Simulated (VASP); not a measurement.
A run of VASP 6.6.1 is set up as follows.

The input INCAR:

```
SYSTEM = Ho2O
PREC     = Accurate       ! precision mode
ENCUT    = 600            ! plane-wave cutoff, eV
EDIFF    = 1E-6           ! SCF threshold, eV
ISMEAR   = 0              ! smearing method
SIGMA    = 0.01           ! smearing width, eV
LREAL    = .FALSE.        ! projectors in reciprocal space
LASPH    = .TRUE.         ! aspherical terms in the spheres
NELM     = 200            ! most SCF steps
ALGO     = Normal         ! electronic algorithm
ISIF     = 2              ! what is computed and relaxed
LWAVE    = .FALSE.        ! write WAVECAR
LCHARG   = .FALSE.        ! write CHGCAR
GGA      = PE             ! functional
NBANDS   = 33             ! bands
GGA_COMPAT= .FALSE.      
LMAXMIX  = 6              ! l up to which the mixer works
```

KPOINTS

```
Automatic mesh
0
G
  12 12 4
  0 0 0
```

POSCAR

```
Ho2O
1.0
    3.6386183116      0.0000000000      0.0000000000
   -1.8193091558      3.1511358925      0.0000000000
    0.0000000000      0.0000000000     12.1325905110
Ho O
4 2
Direct
    0.0000000000      0.0000000000      0.4442592988
    0.0000000000      0.0000000000      0.9442592988
    0.3333333333      0.6666666667      0.6874748993
    0.6666666667      0.3333333333      0.1874748993
    0.0000000000      0.0000000000      0.1285310719
    0.0000000000      0.0000000000      0.6285310719
```

Potentials or basis: VASP PAW PBE potentials, release 64 (Ho_3, O), 4f in core.

Command:

```console
$ cat potpaw_PBE.64/Ho_3/POTCAR potpaw_PBE.64/O/POTCAR > POTCAR
$ mpirun -np 1 vasp_std > vasp.out
```

Estimate the pressure.

0.9 GPa.

What does it give for the largest force?

0.104 eV/Å.

What does it give for the band gap on the k mesh?

0.11 eV (least direct gap 0.15 eV).

Forces on the atoms (eV/Å):
```
Ho   0.000  0.000 -0.104
Ho   0.000  0.000 -0.104
Ho   0.000  0.000  0.101
Ho   0.000  0.000  0.101
O    0.000  0.000  0.003
O    0.000  0.000  0.003
```

Caveat: spin-orbit coupling is left out, which moves the levels of the heavy elements; the 4f electrons are frozen in the core, so they carry no moment and show no levels. A k mesh can miss the band edges.

Timing: the PBE single point behind this (6 atoms in its input) took 3.3 min (wall time) on one MPI rank of Intel Xeon 6975P-C (Granite Rapids). The host was shared with other jobs, which can slow a run.
